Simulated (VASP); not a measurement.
**CuAu: single point with PBE**

CuAu:

```xyz
2
Lattice="1.3623 0.7865 4.2445 -1.3623 0.7865 4.2445 0.0000 -1.5730 4.2445" Properties=species:S:1:pos:R:3 pbc="T T T"
Cu    0.0000    0.0000    0.0000
Au    0.0000    0.0000    6.3667
```

The cell was generated, and may not be a known phase.

```yaml
Program: VASP 6.6.1
Task: single point
Functional: PBE
Potentials_or_basis: VASP PAW PBE potentials, release 64 (Cu, Au)
Cutoff: 520 eV
k_mesh: 11 × 11 × 11
Occupations: fermi-dirac, width 0.0816 eV
Spin: no spin polarisation
Dipole_correction: no
Further_INCAR_settings: ALGO = Normal; EDIFF = 1e-06; NBANDS = 18
```

```yaml
Pressure: 21.4 GPa
Band_gap_on_the_k_mesh: zero (bands 11 and 12 overlap by 4.64 eV)
```

Stress tensor (GPa, compression positive):
```
22.60  0.00  0.00
 0.00 22.60  0.00
 0.00  0.00 19.05
```

Levels at points of the mesh, in eV from the Fermi level:
| k point | band 7 | band 8 | band 9 | band 10 | band 11 | band 12 | band 13 | band 14 | band 15 | band 16 |
| --- | --- | --- | --- | --- | --- | --- | --- | --- | --- | --- |
| (0.00, 0.00, 0.00) | -3.27 | -2.49 | -2.49 | -1.75 | -1.75 | -0.98 | 4.45 | 14.87 | 17.97 | 17.97 |

Run time: 110 s on 1 thread of Intel(R) Xeon(R) Platinum 8259CL CPU @ 2.50GHz (Skylake/Cascade Lake) (shared host), peak memory 0.26 GiB.

Caveat: the cell stands under pressure; spin-orbit coupling is left out, which moves the levels of the heavy elements.
